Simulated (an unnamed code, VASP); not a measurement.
Two plane-wave programs on YN

```
Y N
1.0
     3.44856    0.00000    0.00000
     1.72428    2.98654    0.00000
     1.72428    0.99551    2.81574
Y N
1 1
Direct
  0.00000 0.00000 0.00000
  0.50000 0.50000 0.50000
```

Alike in both runs: task single point; functional revPBE; k mesh 9 × 9 × 9; occupations tetrahedron; no spin polarisation; Hubbard terms Y d U = 3.5 eV.

|  | VASP | unnamed code |
| --- | --- | --- |
| version | VASP 6.6.1 | unnamed code |
| potentials or method | VASP PAW PBE potentials, release 64 (Y_sv, N) | PseudoDojo stringent (PBE files) |
| plane-wave cutoff (eV) | 600 | 1143 |
| valence electrons in the cell | 16 | 16 |

```tsv
	VASP	unnamed code	unnamed code less VASP
gap on the k mesh at the Fermi level (eV)	0.86	1.07	+0.210
least direct gap on the mesh (eV)	1.29	1.51	+0.221
pressure (GPa)	16.3	10.6	-5.66
```

VASP's potentials were made for PBE, not for revPBE. The programs project onto different local orbitals, so the same U acts differently, and such runs can settle in different states.

Noted on the unnamed code's run: the potentials were made for another functional, which shifts forces and pressure; odd divisions of the mesh miss points on the zone boundary, where band edges often lie, so the gap on the mesh can be too wide.

Cost of the runs:

- unnamed code: 1.7 s of wall time on 2 threads of an Arm Neoverse V1, started by `dft run input.yaml --threads 2 --pin off --max-ram 5120MiB --backend cpu --events-out ev --progress --plain --runs-dir out`.

Each time is that of a single run on a shared host, so it is rough. A time includes anything else that the run computed. The unnamed code was a development build. These times show the scale of the cost.
